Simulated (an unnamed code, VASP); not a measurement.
## CdF2 in VASP and in the unnamed code

```
Cd F
1.0
     1.52280    0.87919    4.80891
    -1.52280    0.87919    4.80891
     0.00000   -1.75838    4.80891
Cd F
1 2
Direct
  0.00000 0.00000 0.00000
  0.75362 0.75362 0.75362
  0.24638 0.24638 0.24638
```

Alike in both runs: task relaxation of cell and atoms; functional PBE; dispersion D3(BJ); k mesh 6 × 6 × 6; occupations gaussian, width 0.1 eV; no spin polarisation.

|  | VASP | unnamed code |
| --- | --- | --- |
| version | VASP 6.6.1 | unnamed code |
| potentials or method | VASP PAW PBE potentials, release 64 (Cd, F) | scalar-relativistic, plane waves, PAW |
| plane-wave cutoff (eV) | 600 | 420 |
| valence electrons in the cell | 26 | 34 |

The unnamed code gave:

```
gap on the k mesh at the Fermi level, each at its own relaxed structure (eV)  : 3.01
relaxed volume (Å³/atom)                                                      : 13.43
relaxed length of the cell vector where the two differ most in proportion (Å) : 3.867
```

Question: Which values does VASP return?

Answer: gap on the k mesh at the Fermi level, each at its own relaxed structure (eV): 3.02; relaxed volume (Å³/atom): 13.36; relaxed length of the cell vector where the two differ most in proportion (Å): 3.994.

VASP's potentials hold 26 valence electrons a cell and the unnamed code's 34, so a difference there can come from the potentials and not from the codes.

How long it took:

- unnamed code: 22 s of wall time on 1 thread of an Arm Neoverse V2, started by `dft run input.yaml --threads 1 --pin off --max-ram 2048MiB --backend cpu --events-out ev --progress --plain --runs-dir out`.

Each time is that of a single run on a shared host, so it is rough. The unnamed code's time covers its whole relaxation, of 16 steps. The unnamed code was a development build.
